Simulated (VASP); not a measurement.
# MgCoC2N6 (R-3) in VASP: single point with r2SCAN

Aim: the single point of MgCoC2N6 with r2SCAN.

Program: VASP 6.6.1. These are calculated values, not measurements. Logs are shortened: lines on timing, memory, paths and dates and some standing lists are left out, and cuts for length are marked.

## 1. The cell of the first run

It takes space group R-3 (No. 148, trigonal). Conventional cell: a = 4.664 Å, b = 4.664 Å, c = 15.270 Å, α = 90.00°, β = 90.00°, γ = 120.00°. Co (site symmetry -3) has 6 N at 1.69 Å within 2.2 Å. Within 2.8 Å of Mg (site symmetry -3) lie 6 N at 2.11 Å. C (site symmetry 3) has 12 N at 2.39 to 3.24 Å and 3 Mg at 2.94 Å and 3 Co at 3.02 Å within 3.3 Å. N (site symmetry 1) has 1 Co at 1.69 Å and 1 Mg at 2.11 Å and 6 N at 2.12 to 2.54 Å and 3 C at 2.39 to 2.52 Å within 2.6 Å.

## 2. Single point, r2SCAN

Input file POSCAR:

```
MgCoC2N6
1.0
    2.3318977600      4.0389622100      0.0000000000
   -2.3318977600      4.0389622100      0.0000000000
    0.0000000000     -2.6926418100      5.0901174900
Co Mg C N
1 1 2 6
Direct
    0.0000000000      0.0000000000      0.0000000000
    0.5000000000      0.5000000000      0.5000000000
    0.2435000000      0.2435000000      0.7305000000
    0.7565000000      0.7565000000      0.2695000000
    0.7618000000      0.7662000000      0.8367000000
    0.3087000000      0.7618000000      0.8367000000
    0.7662000000      0.3087000000      0.8367000000
    0.2382000000      0.2338000000      0.1633000000
    0.6913000000      0.2382000000      0.1633000000
    0.2338000000      0.6913000000      0.1633000000
```

Input file INCAR.step1:

```
SYSTEM = MgCoC2N6
PREC = Accurate ; ENCUT = 520
ISMEAR = -5 ; SIGMA = 0.1
LREAL = .False. ; LASPH = .True.
NELM = 100 ; LMAXMIX = 4
GGA = PE ; ALGO = Normal
EDIFF = 1E-4 ; LWAVE = .True.
LCHARG = .False.
```

Input file INCAR.step2:

```
SYSTEM = MgCoC2N6
PREC = Accurate ; ENCUT = 520
EDIFF = 1E-6 ; ISMEAR = -1
SIGMA = 0.1 ; LREAL = .False.
LASPH = .True. ; NELM = 100
ALGO = Normal ; ISIF = 2
LWAVE = .False. ; LCHARG = .False.
LMAXMIX = 4 ; METAGGA = R2SCAN
LMIXTAU = .True. ; LORBIT = 11
ISTART = 1
```

Input file KPOINTS:

```
Automatic mesh
0
Gamma
  6 6 6
  0 0 0
```

Potentials or basis: VASP PAW PBE potentials, release 64 (Co, Mg, C, N).

Run with:

```bash
$ cat potpaw_PBE.64/Co/POTCAR potpaw_PBE.64/Mg/POTCAR potpaw_PBE.64/C/POTCAR potpaw_PBE.64/N/POTCAR > POTCAR
$ cp INCAR.step1 INCAR
$ mpirun -np 1 vasp_std > vasp.out
$ cp INCAR.step2 INCAR
$ mpirun -np 1 vasp_std > vasp.out
```

OUTCAR:

```text
SYSTEM = MgCoC2N6
   PREC = Accurate
   ENCUT = 520
   EDIFF = 1E-6
   ISMEAR = -1
   LREAL = .False.
   LASPH = .True.
   NELM = 100
   ISIF = 2
   METAGGA = R2SCAN
   LORBIT = 11
   ISTART = 1

 ion  position               nearest neighbor table
   1  0.000  0.000  0.000-   5 1.69   8 1.69   7 1.69  10 1.69   9 1.69   6 1.69
   2  0.500  0.500  0.500-   5 2.11   8 2.11   6 2.11   9 2.11   7 2.11  10 2.11
   3  0.243  0.243  0.730-
   4  0.757  0.757  0.270-
   5  0.762  0.766  0.837-   1 1.69   2 2.11
   6  0.309  0.762  0.837-   1 1.69   2 2.11
   7  0.766  0.309  0.837-   1 1.69   2 2.11
   8  0.238  0.234  0.163-   1 1.69   2 2.11
   9  0.691  0.238  0.163-   1 1.69   2 2.11
  10  0.234  0.691  0.163-   1 1.69   2 2.11

  LATTYP: Found a trigonal (rhomboedric) cell.
 ALAT       =     5.7584391848
 COS(alpha) =     0.6720259846

  Lattice vectors:

 A1 = (   2.3318977600,   1.3463204000,   5.0901174900)
 A2 = (  -2.3318977600,   1.3463204000,   5.0901174900)
 A3 = (   0.0000000000,  -2.6926418100,   5.0901174900)

Analysis of symmetry for initial positions (statically):
=====================================================================
 Subroutine PRICEL returns:
 Original cell was already a primitive cell.

 Routine SETGRP: Setting up the symmetry group for a
 trigonal (rhombohedral) supercell.

 Subroutine GETGRP returns: Found  6 space group operations
 (whereof  6 operations were pure point group operations)
 out of a pool of 12 trial point group operations.

The static configuration has the point symmetry S_6 .

Analysis of symmetry for dynamics (positions and initial velocities):
=====================================================================
 Subroutine PRICEL returns:
 Original cell was already a primitive cell.

 Routine SETGRP: Setting up the symmetry group for a
 trigonal (rhombohedral) supercell.

 Subroutine GETGRP returns: Found  6 space group operations
 (whereof  6 operations were pure point group operations)
 out of a pool of 12 trial point group operations.

The dynamic configuration has the point symmetry S_6 .

 Subroutine INISYM returns: Found  6 space group operations
 (whereof  6 operations are pure point group operations),
 and found     1 'primitive' translations

----------------------------------------------------------------------------------------
[... 129 lines left out ...]
     AMIX_MAG =   1.60;   BMIX_MAG =  1.00
  volume/ion in A,a.u.               =       9.59        64.70
  Fermi-wavevector in a.u.,A,eV,Ry     =   1.308864  2.473394 23.308477  1.713125
  Thomas-Fermi vector in A             =   2.439502
   LORBIT       =     11    0 simple, 1 ext, 2 COOP (PROOUT), +10 PAW based schemes
   METAGGA = R2SCAN    functional components
   LHFCALC =     F    Hartree Fock is set to
   AEXX    =    0.0000 exact exchange contribution
   IVDW    =     0    specifies the selected vdW correction
   LEPSILON=     F    determine dielectric tensor
   LRPA    =     F    only Hartree local field effects (RPA)
 non-spin polarized calculation
  energy-cutoff  :      520.00
  volume of cell :       95.88
 maximum number of plane-waves:      2604
   NGX = 17   NGY = 17   NGZ = 21

 number of electron      49.0000003 magnetization

 Free energy of the ion-electron system (eV)
  ---------------------------------------------------
  ext. energy  EPLUGINS =         0.00000000
  ---------------------------------------------------
  free energy    TOTEN  =       -61.22876421 eV

  energy without entropy =      -61.03775594  energy(sigma->0) =      -61.13326008

 E-fermi :   4.5035     XC(G=0): -11.9717

 val. band max:        4.5026177880   @ k =  -0.1667   0.1667  -0.3333
 cond. band min:       4.5045402345   @ k =   0.5000   0.5000   0.0000
 fundamental gap:      0.0019224465
 Fermi energy:         4.5034667713

 k-point     1 :       0.0000    0.0000    0.0000
  band No.  band energies     occupation
      1     -14.7022      2.00000
      2     -11.3956      2.00000
      3      -9.9043      2.00000
      4      -9.9043      2.00000
      5      -9.8772      2.00000
      6      -9.8772      2.00000
[... 781 lines left out ...]
     29       5.4527      0.00015
     30       5.8057      0.00000

 [... further k-points ...]

------------------------ aborting loop because EDIFF is reached ----------------------------------------

  FORCE on cell =-STRESS in cart. coord.  units (eV):
  Direction    XX          YY          ZZ          XY          YZ          ZX
  --------------------------------------------------------------------------------------
  -------------------------------------------------------------------------------------
  Total        9.6654954      9.6654801     16.0770113     -0.0000002     -0.0000011      0.0000000
  in kB      161.5093255    161.5090705    268.6450246     -0.0000026     -0.0000178      0.0000000
  external PRESSURE =     197.2211402 kB  Pullay stress =       0.0000000 kB

 VOLUME and BASIS-vectors are now :
 -----------------------------------------------------------------------------
  energy-cutoff  :      520.00
  volume of cell :       95.88
      direct lattice vectors                 reciprocal lattice vectors
     2.331897760  4.038962210  0.000000000     0.214417634  0.123794176  0.065486381
    -2.331897760  4.038962210  0.000000000    -0.214417634  0.123794176  0.065486381
     0.000000000 -2.692641810  5.090117490     0.000000000  0.000000000  0.196459119

 POSITION                                       TOTAL-FORCE (eV/Angst)
 -----------------------------------------------------------------------------------
      0.00000      0.00000      0.00000         0.000000      0.000000      0.000000
      0.00000      2.69264      2.54506         0.000000      0.000000      0.000000
      0.00000     -0.00000      3.71833         0.000000     -0.000000      0.447614
      0.00000      5.38528      1.37179         0.000000      0.000000     -0.447614
     -0.01026      3.91860      4.25890        -0.117857     -3.529390     -3.818116
     -1.05658      2.07078      4.25890         3.115473      1.662629     -3.818116
      1.06684      2.08855      4.25890        -2.997616      1.866762     -3.818116
      0.01026      1.46668      0.83122         0.117857      3.529390      3.818116
      1.05658      3.31451      0.83122        -3.115473     -1.662629      3.818116
     -1.06684      3.29674      0.83122         2.997616     -1.866762      3.818116
 -----------------------------------------------------------------------------------
    total drift:                                0.000000     -0.000000      0.000000

  FREE ENERGIE OF THE ION-ELECTRON SYSTEM (eV)
  ---------------------------------------------------
  free  energy   TOTEN  =       -61.2287642092 eV

  energy  without entropy=      -61.0377559425  energy(sigma->0) =      -61.13326008

 total charge

# of ion       s       p       d       tot
------------------------------------------
    1        0.791   1.519   7.817  10.126
    2        0.140   0.169   0.071   0.380
    3        1.087   0.872   0.000   1.959
    4        1.087   0.872   0.000   1.959
    5        1.379   2.150   0.000   3.529
    6        1.379   2.150   0.000   3.529
    7        1.379   2.150   0.000   3.529
    8        1.379   2.150   0.000   3.529
    9        1.379   2.150   0.000   3.529
   10        1.379   2.150   0.000   3.529
--------------------------------------------------
tot         11.380  16.333   7.888  35.600
```

OSZICAR.step1:

```text
N       E                     dE             d eps       ncg     rms          rms(c)
DAV:   1     0.387672587194E+03    0.38767E+03   -0.23027E+04  2400   0.160E+03
DAV:   2     0.384667319954E-01   -0.38763E+03   -0.36197E+03  2640   0.383E+02
DAV:   3    -0.561707351147E+02   -0.56209E+02   -0.52402E+02  3416   0.141E+02
DAV:   4    -0.601875162335E+02   -0.40168E+01   -0.37778E+01  3504   0.376E+01
DAV:   5    -0.604534824737E+02   -0.26597E+00   -0.25475E+00  3492   0.749E+00    0.550E+01
DAV:   6    -0.114758335232E+03   -0.54305E+02   -0.10281E+03  3688   0.373E+02    0.175E+02
DAV:   7    -0.876320464655E+02    0.27126E+02   -0.18554E+02  3928   0.959E+01    0.965E+01
DAV:   8    -0.474507295011E+02    0.40181E+02   -0.11964E+02  3778   0.238E+02    0.255E+01
DAV:   9    -0.462910397197E+02    0.11597E+01   -0.86014E+01  3658   0.444E+01    0.589E+00
DAV:  10    -0.471072364160E+02   -0.81620E+00   -0.92663E+00  3530   0.189E+01    0.395E+00
DAV:  11    -0.470856087455E+02    0.21628E-01   -0.64909E-01  3878   0.646E+00    0.239E+00
DAV:  12    -0.470823214607E+02    0.32873E-02   -0.68865E-02  3532   0.156E+00    0.143E+00
DAV:  13    -0.470750409343E+02    0.72805E-02   -0.30831E-02  3870   0.673E-01    0.647E-01
DAV:  14    -0.470744254445E+02    0.61549E-03   -0.74872E-03  3826   0.123E+00    0.252E-01
DAV:  15    -0.470744090373E+02    0.16407E-04   -0.82399E-04  3114   0.257E-01
   1 F= -.47074409E+02 E0= -.47074409E+02  d E =0.000000E+00
```

Wall time 6.1 min (1 thread of AMD EPYC 9R45 (Zen 5), shared host); peak memory 0.3 GiB.

Results:

| Item | Value |
| --- | --- |
| Free energy | -61.2288 eV |
| Pressure | 19.7 GPa |
| Largest force | 5.201 eV/Å |
| Band gap on the k mesh | zero (an odd number of electrons rules out a gap without spin polarisation) |
| Valence electrons inside the program's atomic spheres | Co 10.13; Mg 0.38; C 1.96; N 3.53 |

Forces in eV/Å, atoms in the order of the input:
```
Co   0.000  0.000  0.000
Mg   0.000  0.000  0.000
C    0.000  0.000  0.448
C    0.000  0.000 -0.448
N   -0.118 -3.529 -3.818
N    3.115  1.663 -3.818
N   -2.998  1.867 -3.818
N    0.118  3.529  3.818
N   -3.115 -1.663  3.818
N    2.998 -1.867  3.818
```

Caveat: the cell stands under pressure; the PAW data sets were made with another functional, which shifts forces and pressure a little; the run has no spin polarisation. Spin polarisation is off, so any magnetic state and its effect on volume and gap are missing.
